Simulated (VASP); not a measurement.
Set up this calculation in VASP 6.6.1, as the native input.

```
Task                   : single point
Functional             : PBEsol
Potentials or basis    : VASP PAW PBE potentials, release 64 (Ni_sv_GW, O)
Cutoff                 : 700 eV
k mesh                 : 12 × 12 × 6
Occupations            : gaussian, width 0.05 eV
Spin                   : no spin polarisation
Dipole correction      : no
Further INCAR settings : ALGO = Normal; EDIFF = 1e-06; NBANDS = 22
```

The structure of NiO2 lies in POSCAR:

```
NiO2
1.0
    2.8419904474      0.0000000000      0.0000000000
   -1.4209952237      2.4612359247      0.0000000000
    0.0000000000      0.0000000000      4.7717019612
Ni O
1 2
Direct
    0.0000000000      0.0000000000      0.5000000000
    0.6666666667      0.3333333333      0.7002287663
    0.3333333333      0.6666666667      0.2997712337
```

This cell differs from its parent crystal: atoms shifted along a free coordinate, c/a of the conventional cell at fixed volume 1.6790.

One way to write it, as run:

INCAR

```
PREC = Accurate
ENCUT = 700
EDIFF = 1E-6
ISMEAR = 0
SIGMA = 0.05
LREAL = F
LASPH = T
NELM = 120
ALGO = Normal
ISIF = 2
LWAVE = F
LCHARG = T
GGA = PS
LELF = T
LVHAR = T
NBANDS = 22
GGA_COMPAT = F
```

KPOINTS

```
regular mesh
0
Gamma
  12 12 6
```

Potentials or basis: VASP PAW PBE potentials, release 64 (Ni_sv_GW, O).

Run with:

```sh
$ cat potpaw_PBE.64/Ni_sv_GW/POTCAR potpaw_PBE.64/O/POTCAR > POTCAR
$ mpirun -np 1 vasp_std > vasp.out
```

Results of the run:

```
Pressure               : -10.5 GPa
Largest force          : 0.813 eV/Å
Band gap on the k mesh : 0.90 eV (least direct gap 1.10 eV)
```

Caveat: the cell stands under tension; the PAW data sets were made with another functional, which shifts forces and pressure a little; the run has no spin polarisation.

Wall time 2.8 min on 1 thread of Intel(R) Xeon(R) Platinum 8488C (Sapphire Rapids) (shared host), peak memory 0.27 GiB.
